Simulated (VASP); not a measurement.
Set up this calculation in VASP 6.6.1, as the native input.

| Quantity | Value |
| --- | --- |
| Task | single point |
| Functional | PBEsol |
| Potentials or basis | VASP PAW PBE potentials, release 64 (Pt) |
| Cutoff | 500 eV |
| k mesh | 22 × 22 × 22 |
| Occupations | gaussian, width 0.15 eV |
| Spin | no spin polarisation |
| Dipole correction | no |
| Further INCAR settings | ALGO = Normal; EDIFF = 1e-06; NBANDS = 11 |

The structure of Pt lies in POSCAR:

```
Pt
1.0
   -1.5842200000      1.5842200000      1.5446145000
    1.5842200000     -1.5842200000      1.5446145000
    1.5842200000      1.5842200000     -1.5446145000
Pt
1
Direct
    0.0000000000      0.0000000000      0.0000000000
```

This cell differs from its parent crystal: strain +0.000 along x and y, -0.025 along z.

One way to write it, as run:

INCAR

```
SYSTEM = Pt
  ALGO = Normal
  EDIFF = 1E-6
  ENCUT = 500
  GGA = PS
  GGA_COMPAT = .False.
  ISIF = 2
  ISMEAR = 0
  LASPH = .True.
  LCHARG = .False.
  LREAL = .False.
  LWAVE = .False.
  NBANDS = 11
  NELM = 120
  PREC = Accurate
  SIGMA = 0.15
```

KPOINTS

```
k-points
0
Gamma
  22 22 22
  0 0 0
```

Potentials or basis: VASP PAW PBE potentials, release 64 (Pt).

Run with:

```bash
$ cat potpaw_PBE.64/Pt/POTCAR > POTCAR
$ mpirun -np 1 vasp_std > vasp.out
```

It gave:

- Pressure: -5.5 GPa
- Band gap on the k mesh: zero (bands 5 and 6 overlap by 2.20 eV)

Caveat: the cell differs from its parent crystal (strain +0.000 along x and y, -0.025 along z); the cell stands under tension; the PAW data sets were made with another functional, which shifts forces and pressure a little; spin-orbit coupling is left out, which moves the levels of the heavy elements.

Run time: 71 s on 1 thread of Intel Xeon 8481C, on a shared host, peak memory 0.24 GiB.
